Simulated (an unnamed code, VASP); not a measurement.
KZr4As3 in VASP and in the unnamed code

```xyz
8
Lattice="2.1845 3.7836 0.0000 -2.1845 3.7836 0.0000 0.0000 -2.5224 12.1047" Properties=species:S:1:pos:R:3 pbc="T T T"
Zr    0.0000    0.0000    2.8076
Zr    0.0000    5.0448    9.2971
Zr    0.0000    0.0000   11.1655
Zr    0.0000    5.0448    0.9392
As    0.0000    0.0000    8.3716
As    0.0000    5.0448    3.7331
As    0.0000    0.0000    0.0000
K     0.0000    2.5224    6.0523
```

Alike in both runs: functional PBEsol; k mesh 5 × 5 × 5; no spin polarisation.

The unnamed code relaxed the structure, and its values are those at the end. VASP's run is a single point on that final structure, the one shown.

|  | VASP | unnamed code |
| --- | --- | --- |
| version | VASP 6.6.1 | unnamed code |
| potentials or method | VASP PAW PBE potentials, release 64 (Zr_sv, As, K_sv) | PAW plane waves |
| plane-wave cutoff (eV) | 520 | 420 |
| occupations | fermi-dirac, width 0.1 eV | fermi-dirac |
| valence electrons in the cell | 72 | 102 |

The unnamed code gave:

| Item | Value |
| --- | --- |
| gap on the k mesh at the Fermi level (eV) | none |
| pressure (GPa) | 0.0 |
| rms of the force components (eV/Å) | 0.002 |

What did VASP give for the same quantities?

gap on the k mesh at the Fermi level (eV): none; pressure (GPa): 0.2; rms of the force components (eV/Å): 0.008.

VASP's potentials were made for PBE, not for PBEsol. A gap of «none» marks a metal or a gap that the smearing closes. VASP's potentials hold 72 valence electrons a cell and the unnamed code's 102, so a difference there can come from the potentials and not from the codes. The unnamed code's warnings: structure snapped to symmetry.

Time and hardware:

|  | VASP | unnamed code |
| --- | --- | --- |
| wall time | not given | 121 s |
| run on | 1 core | 1 thread |
| processor | AMD EPYC 7R13 (Zen 3) | Arm Neoverse V2 |
| launch command | `mpirun -np 1 vasp_std > vasp.out` | `dft run input.yaml --threads 1 --pin off --max-ram 2560MiB --backend cpu --events-out ev --progress --plain --runs-dir out` |

Each time is that of a single run on a host shared with other jobs, which can slow it. The unnamed code's time covers its whole relaxation, of 8 steps. The unnamed code was a development build. These times show the scale of the cost.
